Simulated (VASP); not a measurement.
Runs of VASP 6.6.1 on CdH2. The structure is that of space group Fm-3m (No. 225), or close to it. The cells are those of the table. 

```tsv
spin	cell	k mesh	gap on the mesh (eV)	pressure (GPa)
off	a = 3.311 Å, angles 60.0°, 3 atoms	16 × 16 × 16	none	(a)
off	a = 3.465 Å, angles 60.0°, 3 atoms	14 × 14 × 14	none	5.8
off	a = 3.465 Å, angles 60.0°, 3 atoms	6 × 6 × 6	none	5.2
collinear	a = 3.465 Å, angles 60.0°, 3 atoms	14 × 14 × 14	none	5.8
```

Alike in all rows: task single point; level PBEsol; potentials or basis VASP PAW PBE potentials, release 64 (Cd, H); cutoff (eV) 500; smearing gaussian 0.1 eV.

Question: Estimate the missing entries.

Answer: (a) 22.2.

Caveats: some runs use coarse meshes; the PAW data sets were made with another functional, which shifts forces and pressure a little; the cell stands under pressure (at least some runs).

A k mesh can miss the band edges, and the runs leave out spin-orbit coupling on Cd.

A gap of «none» marks levels without a gap at the run's occupations.

Run times: 4 timed runs behind this (PBEsol single point; inputs of 3 atoms) needed 6.9 s to 2.6 min of wall time each, on one MPI rank of Intel Xeon (Emerald Rapids) or Intel Xeon 8481C. Launch command: `mpirun -np 1 vasp_std > vasp.out`. The hosts were shared with other jobs, which can slow a run.
